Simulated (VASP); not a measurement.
# InAs (F-43m) in VASP: notebook, part 2 of 2

VASP 6.6.1. The steps go on from the part before.

## Step 3: Single point, PBEsol

This run uses another cell than the first one, of 24.13 Å³/atom.

INCAR reads:

```
SYSTEM = InAs
PREC = Accurate
ENCUT = 500
EDIFF = 1E-6
ISMEAR = 0
SIGMA = 0.02
LREAL = .False.
LASPH = .True.
NELM = 120
ALGO = Normal
ISIF = 2
LWAVE = .False.
LCHARG = .False.
GGA = PS
NBANDS = 16
GGA_COMPAT = .False.
```

KPOINTS reads:

```
Automatic mesh
0
Gamma
  10 10 10
  0 0 0
```

POSCAR reads:

```
InAs
1.0
    0.0000000000      2.8897092190      2.8897092190
    2.8897092190      0.0000000000      2.8897092190
    2.8897092190      2.8897092190      0.0000000000
In As
1 1
Direct
    0.0000000000      0.0000000000      0.0000000000
    0.2500000000      0.2500000000      0.2500000000
```

Potentials or basis: VASP PAW PBE potentials, release 64 (In_d, As).

Started as:

```
$ cat potpaw_PBE.64/In_d/POTCAR potpaw_PBE.64/As/POTCAR > POTCAR
$ mpirun -np 1 vasp_std > vasp.out
```

OUTCAR:

```text
SYSTEM = InAs
   PREC = Accurate
   ENCUT = 500
   EDIFF = 1E-6
   ISMEAR = 0
   LREAL = .False.
   LASPH = .True.
   NELM = 120
   ISIF = 2
   GGA = PS

 ion  position               nearest neighbor table
   1  0.000  0.000  0.000-   2 2.50   2 2.50   2 2.50   2 2.50
   2  0.250  0.250  0.250-   1 2.50   1 2.50   1 2.50   1 2.50

  LATTYP: Found a face centered cubic cell.
 ALAT       =     5.7794184380

  Lattice vectors:

 A1 = (   0.0000000000,   2.8897092190,   2.8897092190)
 A2 = (   2.8897092190,   0.0000000000,   2.8897092190)
 A3 = (   2.8897092190,   2.8897092190,   0.0000000000)

Analysis of symmetry for initial positions (statically):
=====================================================================
 Subroutine PRICEL returns:
 Original cell was already a primitive cell.

 Routine SETGRP: Setting up the symmetry group for a
 face centered cubic supercell.

 Subroutine GETGRP returns: Found 24 space group operations
 (whereof 24 operations were pure point group operations)
 out of a pool of 48 trial point group operations.

The static configuration has the point symmetry T_d .

Analysis of symmetry for dynamics (positions and initial velocities):
=====================================================================
 Subroutine PRICEL returns:
 Original cell was already a primitive cell.

 Routine SETGRP: Setting up the symmetry group for a
 face centered cubic supercell.

 Subroutine GETGRP returns: Found 24 space group operations
 (whereof 24 operations were pure point group operations)
 out of a pool of 48 trial point group operations.

The dynamic configuration has the point symmetry T_d .

 Subroutine INISYM returns: Found 24 space group operations
 (whereof 24 operations are pure point group operations),
 and found     1 'primitive' translations

----------------------------------------------------------------------------------------

                                     Primitive cell

  volume of cell :      48.2606

  direct lattice vectors                    reciprocal lattice vectors
     0.000000000  2.889709219  2.889709219    -0.173027790  0.173027790  0.173027790
     2.889709219  0.000000000  2.889709219     0.173027790 -0.173027790  0.173027790
     2.889709219  2.889709219  0.000000000     0.173027790  0.173027790 -0.173027790

  length of vectors
     4.086665969  4.086665969  4.086665969     0.299692923  0.299692923  0.299692923

  position of ions in fractional coordinates (direct lattice)
     0.000000000  0.000000000  0.000000000
     0.250000000  0.250000000  0.250000000

  ion indices of the primitive-cell ions
   primitive index   ion index
                 1           1
                 2           2

----------------------------------------------------------------------------------------

 KPOINTS: Automatic mesh

Automatic generation of k-mesh.
 Grid dimensions read from file:
 generate k-points for:   10   10   10

 Generating k-lattice:

  Cartesian coordinates                     Fractional coordinates (reciprocal lattice)
    -0.017302779  0.017302779  0.017302779     0.100000000  0.000000000  0.000000000
     0.017302779 -0.017302779  0.017302779     0.000000000  0.100000000  0.000000000
     0.017302779  0.017302779 -0.017302779     0.000000000  0.000000000  0.100000000

  Length of vectors
     0.029969292  0.029969292  0.029969292

  Shift w.r.t. Gamma in fractional coordinates (k-lattice)
     0.000000000  0.000000000  0.000000000

 Subroutine IBZKPT returns following result:
 ===========================================

 Found     47 irreducible k-points:

 Following reciprocal coordinates:
            Coordinates               Weight
  0.000000  0.000000  0.000000      1.000000
  0.100000  0.000000  0.000000      8.000000
  0.200000  0.000000  0.000000      8.000000
  0.300000  0.000000  0.000000      8.000000
  0.400000  0.000000  0.000000      8.000000
  0.500000  0.000000  0.000000      4.000000
[... 16 lines left out ...]
  0.300000  0.300000  0.000000      6.000000
  0.400000  0.300000  0.000000     24.000000
 [... further k-points ...]
   k-points           NKPTS =     47   k-points in BZ     NKDIM =     47   number of bands    NBANDS=     16
   number of dos      NEDOS =    301   number of ions     NIONS =      2
   total plane-waves  NPLWV =  27000
   dimension x,y,z NGX =    30 NGY =   30 NGZ =   30
   dimension x,y,z NGXF=    60 NGYF=   60 NGZF=   60
   ions per type =               1   1
   NGX,Y,Z   is equivalent  to a cutoff of  12.20, 12.20, 12.20 a.u.
   NGXF,Y,Z  is equivalent  to a cutoff of  24.41, 24.41, 24.41 a.u.
 SYSTEM =  InAs
   PREC   = accura    normal or accurate (medium, high low for compatibility)
   ISTART =      0    job   : 0-new  1-cont  2-samecut
   ICHARG =      2    charge: 1-file 2-atom 10-const
   ISPIN  =      1    spin polarized calculation?
   LNONCOLLINEAR =      F non collinear calculations
   LSORBIT =      F    spin-orbit coupling
   LASPH  =      T    aspherical Exc in radial PAW
   ENCUT  =  500.0 eV  36.75 Ry    6.06 a.u.   7.45  7.45  7.45*2*pi/ulx,y,z
   NELM   =    120;   NELMIN=  2; NELMDL= -5     # of ELM steps
   EDIFF  = 0.1E-05   stopping-criterion for ELM
   LREAL  =      F    real-space projection
   EDIFFG = 0.1E-04   stopping-criterion for IOM
   NSW    =      0    number of steps for IOM
   IBRION =     -1    ionic relax: 0-MD 1-quasi-New 2-CG
   NFREE  =      0    steps in history (QN), initial steepest desc. (CG)
   ISIF   =      2    stress and relaxation
   ISYM   =      2    0-nonsym 1-usesym 2-fastsym
   POTIM  = 0.5000    time-step for ionic-motion
   TEBEG  =    0.0;   TEEND  =   0.0 temperature during run
   PSTRESS=    0.0 pullay stress
   NELECT =      18.0000    total number of electrons
   NUPDOWN=      -1.0000    fix difference up-down
   EMIN   =  10.00;   EMAX   =-10.00  energy-range for DOS
   EFERMI =   0.00;   METHOD = LEGACY
   ISMEAR =     0;   SIGMA  =   0.02  broadening in eV -4-tet -1-fermi 0-gaus
   EFERMI_NEDOS =   21; number of points for ismear=-14 and -15
   IALGO  =     38    algorithm
   IMIX   =      4    mixing-type and parameters
     AMIX     =   0.40;   BMIX     =  1.00
     AMIX_MAG =   1.60;   BMIX_MAG =  1.00
  volume/ion in A,a.u.               =      24.13       162.84
  Fermi-wavevector in a.u.,A,eV,Ry     =   1.178424  2.226898 18.894176  1.388683
  Thomas-Fermi vector in A             =   2.314753
   LORBIT       =      0    0 simple, 1 ext, 2 COOP (PROOUT), +10 PAW based schemes
   GGA     = PS    functional components
   LHFCALC =     F    Hartree Fock is set to
   AEXX    =    0.0000 exact exchange contribution
   IVDW    =     0    specifies the selected vdW correction
   LEPSILON=     F    determine dielectric tensor
   LRPA    =     F    only Hartree local field effects (RPA)
 non-spin polarized calculation
 Gauss-broadening in eV      SIGMA  =   0.02
  energy-cutoff  :      500.00
  volume of cell :       48.26
 maximum number of plane-waves:      1243
 NGX is ok and might be reduce to    30

 number of electron      18.0000007 magnetization

 Free energy of the ion-electron system (eV)
  ---------------------------------------------------
  ext. energy  EPLUGINS =         0.00000000
  ---------------------------------------------------
  free energy    TOTEN  =        -8.20823660 eV

  energy without entropy =       -8.20823660  energy(sigma->0) =       -8.20823660

 E-fermi :   5.9605     XC(G=0):  -9.8899

 val. band max:        5.8688629149   @ k =   0.0000   0.0000   0.0000
 cond. band min:       6.2740671377   @ k =   0.0000   0.0000   0.0000
 fundamental gap:      0.4052042228
 Fermi energy:         5.9604746306

 k-point     1 :       0.0000    0.0000    0.0000
  band No.  band energies     occupation
      1      -8.8317      2.00000
      2      -8.8317      2.00000
      3      -8.8317      2.00000
      4      -8.6349      2.00000
      5      -8.6349      2.00000
      6      -7.0059      2.00000
[... 8 lines left out ...]
     15      15.8903      0.00000
     16      15.8903      0.00000

 k-point     2 :       0.1000    0.0000    0.0000
  band No.  band energies     occupation
      1      -8.8581      2.00000
      2      -8.8255      2.00000
      3      -8.8255      2.00000
      4      -8.6352      2.00000
      5      -8.6352      2.00000
      6      -6.8698      2.00000
[... 8 lines left out ...]
     15      14.9836      0.00000
     16      14.9836      0.00000
[... 387 lines left out ...]
      5      -8.6113      2.00000
      6      -5.5856      2.00000
[... 8 lines left out ...]
     15      16.7826      0.00000
     16      18.5870      0.00000

 k-point    24 :       0.4000    0.3000    0.0000
  band No.  band energies     occupation
      1      -9.0777      2.00000
      2      -8.7350      2.00000
      3      -8.7303      2.00000
      4      -8.6836      2.00000
      5      -8.6077      2.00000
      6      -5.1197      2.00000
[... 8 lines left out ...]
     15      17.3258      0.00000
     16      18.6643      0.00000

 [... further k-points ...]
[... 5 lines left out ...]
  --------------------------------------------------------------------------------------
  -------------------------------------------------------------------------------------
  Total        3.8084803      3.8084803      3.8084803     -0.0000000      0.0000000     -0.0000000
  in kB      126.4357450    126.4357450    126.4357450     -0.0000000      0.0000000     -0.0000000
  external PRESSURE =     126.4357450 kB  Pullay stress =       0.0000000 kB

 VOLUME and BASIS-vectors are now :
 -----------------------------------------------------------------------------
  energy-cutoff  :      500.00
  volume of cell :       48.26
      direct lattice vectors                 reciprocal lattice vectors
     0.000000000  2.889709219  2.889709219    -0.173027790  0.173027790  0.173027790
     2.889709219  0.000000000  2.889709219     0.173027790 -0.173027790  0.173027790
     2.889709219  2.889709219  0.000000000     0.173027790  0.173027790 -0.173027790

 POSITION                                       TOTAL-FORCE (eV/Angst)
 -----------------------------------------------------------------------------------
      0.00000      0.00000      0.00000         0.000000      0.000000      0.000000
      1.44485      1.44485      1.44485        -0.000000     -0.000000     -0.000000
 -----------------------------------------------------------------------------------
    total drift:                               -0.000000     -0.000000     -0.000000

  FREE ENERGIE OF THE ION-ELECTRON SYSTEM (eV)
  ---------------------------------------------------
  free  energy   TOTEN  =        -8.2082366018 eV

  energy  without entropy=       -8.2082366018  energy(sigma->0) =       -8.20823660
```

OSZICAR:

```text
N       E                     dE             d eps       ncg     rms          rms(c)
DAV:   1     0.113251953208E+03    0.11325E+03   -0.81999E+03  1528   0.124E+03
DAV:   2    -0.130424475297E+01   -0.11456E+03   -0.10976E+03  1656   0.299E+02
DAV:   3    -0.839110378355E+01   -0.70869E+01   -0.70582E+01  1936   0.738E+01
DAV:   4    -0.855845578130E+01   -0.16735E+00   -0.16733E+00  1848   0.122E+01
DAV:   5    -0.856574832933E+01   -0.72925E-02   -0.72925E-02  2232   0.218E+00    0.569E+00
DAV:   6    -0.825753366187E+01    0.30821E+00   -0.39917E-01  2336   0.131E+01    0.312E+00
DAV:   7    -0.820982135790E+01    0.47712E-01   -0.14315E-01  2160   0.435E+00    0.727E-01
DAV:   8    -0.820802662599E+01    0.17947E-02   -0.18867E-02  1888   0.162E+00    0.327E-01
DAV:   9    -0.820814257499E+01   -0.11595E-03   -0.10858E-03  1880   0.247E-01    0.186E-01
DAV:  10    -0.820822342911E+01   -0.80854E-04   -0.21774E-04  1960   0.282E-01    0.841E-02
DAV:  11    -0.820823891979E+01   -0.15491E-04   -0.69780E-05  2000   0.160E-01    0.422E-02
DAV:  12    -0.820823668710E+01    0.22327E-05   -0.98952E-06  2224   0.494E-02    0.736E-03
DAV:  13    -0.820823660178E+01    0.85318E-07   -0.12865E-06  1472   0.843E-03
   1 F= -.82082366E+01 E0= -.82082366E+01  d E =-.261384E-13
```

Run time: 46 s. Hardware: 1 thread of Intel Xeon 8481C, shared host; peak memory 0.18 GiB.

Results:

| Item | Value |
| --- | --- |
| Free energy | -8.2082 eV |
| Pressure | 12.6 GPa |
| Band gap on the k mesh | 0.41 eV |

Caveat: the cell stands under pressure; semilocal functionals underestimate gaps, and a narrow one can read as zero; the PAW data sets were made with another functional, which shifts forces and pressure a little; spin-orbit coupling is left out, which moves the levels of the heavy elements. As with any semilocal functional, this PBEsol gap is likely too small.

## Step 4: Relaxation of cell and atoms, PBEsol, target pressure 1e-06 GPa, at which the enthalpy is minimised

INCAR reads:

```
SYSTEM = InAs
PREC = Accurate ; ENCUT = 500
EDIFF = 1E-7 ; ISMEAR = 0
SIGMA = 0.1 ; LREAL = .False.
LASPH = .True. ; NELM = 120
ALGO = Normal ; ISIF = 3
LWAVE = .False. ; LCHARG = .False.
GGA = PS ; IBRION = 2
NSW = 70 ; EDIFFG = -0.004
PSTRESS = 9.999999999999999e-06 ; GGA_COMPAT = .False.
NELMIN = 4
```

KPOINTS is that of step 3.

POSCAR reads:

```
InAs
1.0
    0.0000000000      3.0437634602      3.0437634602
    3.0437634602      0.0000000000      3.0437634602
    3.0437634602      3.0437634602      0.0000000000
In As
1 1
Direct
    0.0000000000      0.0000000000      0.0000000000
    0.2500000000      0.2500000000      0.2500000000
```

Started as:

```
$ cat potpaw_PBE.64/In_d/POTCAR potpaw_PBE.64/As/POTCAR > POTCAR
$ mpirun -np 1 vasp_std > vasp.out
```

Wall time 47 s (1 thread of Intel Xeon (Emerald Rapids), shared host); peak memory 0.2 GiB.

The run converged. Its results:

| Property | Result |
| --- | --- |
| Free energy | -8.4899 eV |
| Relaxed volume | 28.24 Å³/atom |
| Relaxed cell | a = 4.307 Å, b = 4.307 Å, c = 4.307 Å, α = 60.00°, β = 60.00°, γ = 60.00° |
| Space group after relaxing (to 0.1 Å) | F-43m (No. 216) |
| Energy change on relaxing (the run minimises the enthalpy) | -0.0 meV/atom |
| Ionic steps | 3 |
| Pressure after relaxing | 0.0 GPa |
| Band gap on the k mesh | zero (filled and empty bands touch) |

Final structure:
```cif
data_structure
_symmetry_space_group_name_H-M 'P 1'
_symmetry_Int_Tables_number 1
_cell_length_a 4.3066
_cell_length_b 4.3066
_cell_length_c 4.3066
_cell_angle_alpha 60.000
_cell_angle_beta 60.000
_cell_angle_gamma 60.000
_cell_volume 56.48
loop_
_atom_site_label
_atom_site_type_symbol
_atom_site_fract_x
_atom_site_fract_y
_atom_site_fract_z
_atom_site_occupancy
In1 In 0.00000 0.00000 0.00000 1
As1 As 0.25000 0.25000 0.25000 1
```

Levels at points of the mesh, in eV from the Fermi level:
| k point | band 7 | band 8 | band 9 | band 10 | band 11 | band 12 |
| --- | --- | --- | --- | --- | --- | --- |
| (0.00, 0.00, 0.00) | -0.43 | -0.04 | -0.04 | -0.04 | 3.80 | 3.80 |
| (0.50, 0.00, 0.00) | -5.75 | -1.01 | -1.01 | 0.79 | 4.57 | 4.57 |
| (0.50, 0.50, 0.00) | -5.83 | -2.32 | -2.32 | 1.43 | 1.93 | 8.90 |

Caveat: the cell is relaxed towards a set pressure, so the run minimises the enthalpy, not the energy; semilocal functionals underestimate gaps, and a narrow one can read as zero; the PAW data sets were made with another functional, which shifts forces and pressure a little; spin-orbit coupling is left out, which moves the levels of the heavy elements.

## Step 5: Relaxation of cell and atoms, PBEsol, target pressure 12.5 GPa, at which the enthalpy is minimised

This run uses another cell than the first one, of 24.42 Å³/atom.

INCAR reads:

```
ALGO = Normal
EDIFF = 1E-7
EDIFFG = -0.003
ENCUT = 500
GGA = PS
GGA_COMPAT = F
IBRION = 2
ISIF = 3
ISMEAR = 0
LASPH = T
LCHARG = F
LREAL = F
LWAVE = F
NELM = 120
NELMIN = 4
NSW = 50
PREC = Accurate
PSTRESS = 125.0
SIGMA = 0.02
```

KPOINTS reads:

```
k-points
0
Gamma
  10 10 10
```

POSCAR reads:

```
InAs
1.0
    0.0000000000      2.9011239664      2.9011239664
    2.9011239664      0.0000000000      2.9011239664
    2.9011239664      2.9011239664      0.0000000000
In As
1 1
Direct
    0.0000000000      0.0000000000      0.0000000000
    0.2500000000      0.2500000000      0.2500000000
```

Started as:

```
$ cat potpaw_PBE.64/In_d/POTCAR potpaw_PBE.64/As/POTCAR > POTCAR
$ mpirun -np 1 vasp_std > vasp.out
```

Wall time 67 s (1 thread of Intel Xeon (Emerald Rapids), shared host); peak memory 0.19 GiB.

Results (log left out):

```yaml
Free_energy: -8.2140 eV
Relaxed_volume: 24.17 Å³/atom
Relaxed_cell: a = 4.089 Å, b = 4.089 Å, c = 4.089 Å, α = 60.00°, β = 60.00°, γ = 60.00°
Space_group_after_relaxing_to_0.1_Å: F-43m (No. 216)
Energy_change_on_relaxing_the_run_minimises_the_enthalpy: +18.7 meV/atom
Ionic_steps: 3
Pressure_after_relaxing: 12.5 GPa
Band_gap_on_the_k_mesh: 0.40 eV
```

Step by step:
| step | energy change (eV) | largest force (eV/Å) | pressure (GPa) | volume (Å³) |
| --- | --- | --- | --- | --- |
| 1 | 0.0000 | 0.0000 | 11.39 | 48.83 |
| 2 | 0.0940 | 0.0000 | 14.10 | 47.65 |
| 3 | 0.0374 | 0.0000 | 12.50 | 48.33 |

Final structure:
```
In As
1.0
     0.00000    2.89114    2.89114
     2.89114    0.00000    2.89114
     2.89114    2.89114    0.00000
In As
1 1
Direct
  0.00000 0.00000 0.00000
  0.25000 0.25000 0.25000
```

Levels at points of the mesh, in eV from the valence-band top:
```csv
k point,band 7,band 8,band 9,band 10,band 11,band 12
"(0.00, 0.00, 0.00)",0.00,0.00,0.00,0.40,3.88,3.88
"(0.50, 0.00, 0.00)",-6.59,-1.22,-1.22,1.17,4.66,4.66
"(0.50, 0.50, 0.00)",-6.53,-2.85,-2.85,1.18,1.94,10.00
```

Caveat: the cell is relaxed towards a set pressure, so the run minimises the enthalpy, not the energy; semilocal functionals underestimate gaps, and a narrow one can read as zero; the PAW data sets were made with another functional, which shifts forces and pressure a little; spin-orbit coupling is left out, which moves the levels of the heavy elements.

## Step 6: Overview

| task | cell | smearing | gap on the mesh (eV) | pressure (GPa) |
| --- | --- | --- | --- | --- |
| single point | a = 4.305 Å, angles 60.0°, 2 atoms | gaussian 0.1 eV | none | 0.1 |
| single point | a = 4.087 Å, angles 60.0°, 2 atoms | gaussian 0.02 eV | 0.41 | 12.6 |
| relaxation of cell and atoms | relaxed to 1e-06 GPa from a = 4.305 Å, angles 60.0°, 2 atoms | gaussian 0.1 eV | none | 0.0 |
| relaxation of cell and atoms | relaxed to 12.5 GPa from a = 4.103 Å, angles 60.0°, 2 atoms | gaussian 0.02 eV | 0.40 | 12.5 |

Alike in all rows: level PBEsol; potentials or basis VASP PAW PBE potentials, release 64 (In_d, As); no spin polarisation; k mesh 10 × 10 × 10; cutoff (eV) 500.

Caveats: semilocal functionals underestimate gaps, and a narrow one can read as zero; the PAW data sets were made with another functional, which shifts forces and pressure a little; spin-orbit coupling is left out, which moves the levels of the heavy elements; the cell is relaxed towards a set pressure, so the run minimises the enthalpy, not the energy (at least some runs); the cell stands under pressure (at least some runs).

Absolute energies hang on the potentials; compare differences alone.

The gap in the log of VASP goes by the Fermi energy; the results here count the filled bands.